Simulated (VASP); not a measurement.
# InSb in VASP: relaxation of the atoms with PBE

Aim: the relaxation of the atoms of InSb with PBE.

Program: VASP 6.6.1. These are calculated values, not measurements. Logs are shortened: lines on timing, memory, paths and dates and some standing lists are left out, and cuts for length are marked.

## 1. The cell of the first run

The cell holds a slab with vacuum, 12 atoms: a = 9.383 Å, b = 6.635 Å, c = 20.692 Å, α = 90.00°, β = 90.00°, γ = 90.00°.

## 2. Relaxation of the atoms, PBE

INCAR reads:

```
ALGO = Normal
DIPOL = 0.5 0.5 0.500
EDIFF = 1E-7
EDIFFG = -0.03
ENCUT = 520
GGA = PE
IBRION = 2
IDIPOL = 3
ISIF = 2
ISMEAR = 0
KPAR = 2
LASPH = T
LCHARG = F
LDIPOL = T
LREAL = F
LWAVE = F
NELM = 100
NSW = 90
PREC = Accurate
SIGMA = 0.1
```

KPOINTS reads:

```
k-points
0
Gamma
  2 3 1
```

POSCAR reads:

```
InSb
1.0
    9.3830948347      0.0000000000      0.0000000000
    0.0000000000      6.6348499861      0.0000000000
    0.0000000000      0.0000000000     20.6915474173
In Sb
6 6
Selective dynamics
Direct
    0.2500000000      0.5000000000      0.3866313059  F F F
    0.7500000000      0.5000000000      0.3866313059  F F F
    0.5000000000      0.0000000000      0.5000000000  T T T
    0.0000000000      0.0000000000      0.5000000000  T T T
    0.7500000000      0.5000000000      0.6133686941  T T T
    0.2500000000      0.5000000000      0.6133686941  T T T
    0.5000000000      0.2500000000      0.3866313059  F F F
    0.0000000000      0.2500000000      0.3866313059  F F F
    0.7500000000      0.7500000000      0.5000000000  T T T
    0.2500000000      0.7500000000      0.5000000000  T T T
    0.0000000000      0.2500000000      0.6133686941  T T T
    0.5000000000      0.2500000000      0.6133686941  T T T
```

Potentials or basis: VASP PAW PBE potentials, release 64 (In_d, Sb).

Run with:

```bash
cat potpaw_PBE.64/In_d/POTCAR potpaw_PBE.64/Sb/POTCAR > POTCAR
mpirun -np 4 vasp_std > vasp.out
```

OUTCAR:

```text
EDIFF = 1E-7
   EDIFFG = -0.03
   ENCUT = 520
   GGA = PE
   IBRION = 2
   ISIF = 2
   ISMEAR = 0
   LASPH = T
   LREAL = F
   NELM = 100
   NSW = 90
   PREC = Accurate

 ion  position               nearest neighbor table
   1  0.250  0.500  0.387-   7 2.87   8 2.87  10 2.87
   2  0.750  0.500  0.387-   7 2.87   8 2.87   9 2.87
   3  0.500  0.000  0.500-   9 2.87  10 2.87   7 2.87  12 2.87
   4  0.000  0.000  0.500-   9 2.87  10 2.87   8 2.87  11 2.87
   5  0.750  0.500  0.613-  11 2.87  12 2.87   9 2.87
   6  0.250  0.500  0.613-  11 2.87  12 2.87  10 2.87
   7  0.500  0.250  0.387-   1 2.87   2 2.87   3 2.87
   8  0.000  0.250  0.387-   1 2.87   2 2.87   4 2.87
   9  0.750  0.750  0.500-   3 2.87   4 2.87   2 2.87   5 2.87
  10  0.250  0.750  0.500-   3 2.87   4 2.87   1 2.87   6 2.87
  11  0.000  0.250  0.613-   5 2.87   6 2.87   4 2.87
  12  0.500  0.250  0.613-   5 2.87   6 2.87   3 2.87
[... 8 lines left out ...]
 A1 = (   0.0000000000,  -6.6348499861,   0.0000000000)
 A2 = (   9.3830948347,   0.0000000000,   0.0000000000)
 A3 = (   0.0000000000,   0.0000000000,  20.6915474173)

Analysis of symmetry for initial positions (statically):
=====================================================================
 Subroutine PRICEL returns following result:

  LATTYP: Found a simple orthorhombic cell.
 ALAT       =     4.6915474173
 B/A-ratio  =     1.4142135624
 C/A-ratio  =     4.4103886365
[... 12 lines left out ...]
 Subroutine GETGRP returns: Found  4 space group operations
 (whereof  4 operations were pure point group operations)
 out of a pool of  8 trial point group operations.

The static configuration has the point symmetry C_2v.

Analysis of symmetry for dynamics (positions and initial velocities):
=====================================================================
 Subroutine PRICEL returns following result:

  LATTYP: Found a simple orthorhombic cell.
 ALAT       =     4.6915474173
 B/A-ratio  =     1.4142135624
 C/A-ratio  =     4.4103886365
[... 12 lines left out ...]
 Subroutine GETGRP returns: Found  4 space group operations
 (whereof  4 operations were pure point group operations)
 out of a pool of  8 trial point group operations.

The dynamic configuration has the point symmetry C_2v.

Analysis of constrained symmetry for selective dynamics:
=====================================================================
 Subroutine PRICEL returns following result:

  LATTYP: Found a simple orthorhombic cell.
 ALAT       =     4.6915474173
 B/A-ratio  =     1.4142135624
 C/A-ratio  =     4.4103886365
[... 135 lines left out ...]
 non-spin polarized calculation
 Gauss-broadening in eV      SIGMA  =   0.10
  energy-cutoff  :      520.00
  volume of cell :     1288.16
 maximum number of plane-waves:     34738
 NGX is ok and might be reduce to    70

--------------------------------------- Ionic step        1  -------------------------------------------

 number of electron     108.0000039 magnetization

 Free energy of the ion-electron system (eV)
  ---------------------------------------------------
  ext. energy  EPLUGINS =         0.00000000
  ---------------------------------------------------
  free energy    TOTEN  =       -36.59062851 eV

  energy without entropy =      -36.53739549  energy(sigma->0) =      -36.56401200

------------------------ aborting loop because EDIFF is reached ----------------------------------------

  FORCE on cell =-STRESS in cart. coord.  units (eV):
  Direction    XX          YY          ZZ          XY          YZ          ZX
  --------------------------------------------------------------------------------------
  -------------------------------------------------------------------------------------
  Total       -1.6074097     -3.0865888      2.8603984      0.0000000     -0.0000112      0.0000000
  in kB       -1.9992495     -3.8390094      3.5576804      0.0000000     -0.0000139      0.0000000
  external PRESSURE =      -0.7601928 kB  Pullay stress =       0.0000000 kB
[... 119 lines left out ...]
  FREE ENERGIE OF THE ION-ELECTRON SYSTEM (eV)
  ---------------------------------------------------
  free  energy   TOTEN  =       -37.0655748369 eV

  energy  without entropy=      -37.0170372747  energy(sigma->0) =      -37.04130606

 dipolmoment           0.000000      0.000000     -0.000028 electrons x Angstroem

 vacuum level on the upper side and lower side of the slab       (xc-potential included)        -0.012        -0.169

[... ionic steps 4 to 28 ...]

--------------------------------------- Ionic step       29  -------------------------------------------

 number of electron     108.0000022 magnetization

------------------------ aborting loop because EDIFF is reached ----------------------------------------
[... 87 lines left out ...]
--------------------------------------- Ionic step       31  -------------------------------------------

 number of electron     108.0000012 magnetization

 dipolmoment           0.000000      0.000000      0.061387 electrons x Angstroem

 Free energy of the ion-electron system (eV)
  ---------------------------------------------------
  ext. energy  EPLUGINS =         0.00000000
  ---------------------------------------------------
  free energy    TOTEN  =       -38.03768991 eV

  energy without entropy =      -38.02870225  energy(sigma->0) =      -38.03319608

 E-fermi :  -1.3864     XC(G=0):  -3.5067

 val. band max:       -1.4771558668   @ k =   0.0000   0.0000   0.0000
 cond. band min:      -1.2699342727   @ k =   0.0000   0.3333   0.0000
 fundamental gap:      0.2072215940
 Fermi energy:        -1.3864149157

 k-point     1 :       0.0000    0.0000    0.0000
  band No.  band energies     occupation
      1     -16.1264      2.00000
      2     -16.1173      2.00000
      3     -16.0805      2.00000
      4     -16.0714      2.00000
      5     -16.0642      2.00000
      6     -16.0623      2.00000
[... 257 lines left out ...]
     63       1.7014      0.00000
     64       1.7014      0.00000

------------------------ aborting loop because EDIFF is reached ----------------------------------------

 vacuum level on the upper side and lower side of the slab       (xc-potential included)         0.057        -0.095

  FORCE on cell =-STRESS in cart. coord.  units (eV):
  Direction    XX          YY          ZZ          XY          YZ          ZX
  --------------------------------------------------------------------------------------
  -------------------------------------------------------------------------------------
  Total       -3.2705875     -4.3100637     -0.0026359      0.0000000      0.0330686      0.0000000
  in kB       -4.0678616     -5.3607319     -0.0032784      0.0000000      0.0411297      0.0000000
  external PRESSURE =      -3.1439573 kB  Pullay stress =       0.0000000 kB
[... 27 lines left out ...]
  FREE ENERGIE OF THE ION-ELECTRON SYSTEM (eV)
  ---------------------------------------------------
  free  energy   TOTEN  =       -38.0376899111 eV

  energy  without entropy=      -38.0287022546  energy(sigma->0) =      -38.03319608

 reached required accuracy - stopping structural energy minimisation

 vacuum level on the upper side and lower side of the slab         3.068         2.912
```

CONTCAR:

```text
InSb
   1.00000000000000
     9.3830948346999996    0.0000000000000000    0.0000000000000000
     0.0000000000000000    6.6348499860999999    0.0000000000000000
     0.0000000000000000    0.0000000000000000   20.6915474173000007
  In              Sb
     6     6
Selective dynamics
Direct
[... 14 lines left out ...]
  0.00000000E+00  0.00000000E+00  0.00000000E+00
  0.00000000E+00  0.00000000E+00  0.00000000E+00
  0.00000000E+00  0.00000000E+00  0.00000000E+00
  0.00000000E+00  0.00000000E+00  0.00000000E+00
  0.00000000E+00  0.00000000E+00  0.00000000E+00
  0.00000000E+00  0.00000000E+00  0.00000000E+00
  0.00000000E+00  0.00000000E+00  0.00000000E+00
  0.00000000E+00  0.00000000E+00  0.00000000E+00
  0.00000000E+00  0.00000000E+00  0.00000000E+00
  0.00000000E+00  0.00000000E+00  0.00000000E+00
  0.00000000E+00  0.00000000E+00  0.00000000E+00
```

Run time: 78 min. Hardware: 4 MPI ranks of Intel Xeon Platinum 8488C (Sapphire Rapids), shared host; peak memory 0.8 GiB.

Results:

- Free energy: -38.0377 eV
- Energy gained by relaxing: 120.6 meV/atom
- Ionic steps: 31
- Band gap on the k mesh: 0.21 eV

The path:
| step | energy change (eV) | largest force on free atoms (eV/Å) | pressure (GPa) |
| --- | --- | --- | --- |
| 1 | 0.0000 | 0.7788 | -0.08 |
| 2 | -0.1461 | 0.6927 | -0.08 |
| 3 | -0.4749 | 0.6551 | -0.07 |
| 4 | -0.6339 | 1.1263 | -0.06 |
| 5 | -0.6586 | 0.9903 | -0.06 |
| 6 | -0.7939 | 0.9606 | -0.13 |
| 7 | -1.0656 | 0.9168 | -0.34 |
| 8 | -0.7868 | 1.3448 | -0.79 |
| 9 | -1.1056 | 0.8985 | -0.46 |
| 10 | -1.2247 | 0.5917 | -0.47 |
| 11 | -1.3142 | 0.2255 | -0.46 |
| 12 | -1.3268 | 0.1581 | -0.46 |
| 13 | -1.3488 | 0.2325 | -0.46 |
| 14 | -1.3507 | 0.2760 | -0.46 |
| 15 | -1.3615 | 0.2332 | -0.45 |
| 16 | -1.3821 | 0.1893 | -0.40 |
| 17 | -1.3692 | 0.3995 | -0.30 |
| 18 | -1.3858 | 0.2281 | -0.36 |
| 19 | -1.4025 | 0.1852 | -0.34 |
| 20 | -1.4260 | 0.1534 | -0.27 |
| 21 | -1.4265 | 0.1752 | -0.26 |
| 22 | -1.4364 | 0.0604 | -0.25 |
| 23 | -1.4378 | 0.0850 | -0.24 |
| 24 | -1.4402 | 0.0481 | -0.27 |
| 25 | -1.4405 | 0.0750 | -0.28 |
| 26 | -1.4421 | 0.0536 | -0.29 |
| 27 | -1.4432 | 0.0559 | -0.31 |
| 28 | -1.4445 | 0.0449 | -0.31 |
| 29 | -1.4463 | 0.0342 | -0.31 |
| 30 | -1.4464 | 0.0366 | -0.31 |
| 31 | -1.4471 | 0.0271 | -0.31 |

Final structure:
```
In Sb
1.0
     9.38309    0.00000    0.00000
     0.00000    6.63485    0.00000
     0.00000    0.00000   20.69155
In Sb
6 6
Cartesian
  2.3458 3.3174 8.0000
  7.0373 3.3174 8.0000
  4.6915 0.4496 10.6236
  0.0000 0.4496 10.6236
  7.0373 3.2747 12.0290
  2.3458 3.2747 12.0290
  4.6915 1.6587 8.0000
  0.0000 1.6587 8.0000
  7.0373 5.4134 10.0896
  2.3458 5.4134 10.0896
  0.0000 1.9760 13.0582
  4.6915 1.9760 13.0582
```

Levels at points of the mesh, in eV from the valence-band top:
| k point | band 50 | band 51 | band 52 | band 53 | band 54 | band 55 | band 56 | band 57 | band 58 | band 59 |
| --- | --- | --- | --- | --- | --- | --- | --- | --- | --- | --- |
| (0.00, 0.00, 0.00) | -1.11 | -0.73 | -0.66 | -0.35 | 0.00 | 0.34 | 0.50 | 1.00 | 1.20 | 1.71 |
| (0.50, 0.00, 0.00) | -1.48 | -0.76 | -0.76 | -0.48 | -0.48 | 0.72 | 0.72 | 1.71 | 1.71 | 2.08 |

Caveat: semilocal functionals underestimate gaps, and a narrow one can read as zero; spin-orbit coupling is left out, which moves the levels of the heavy elements.
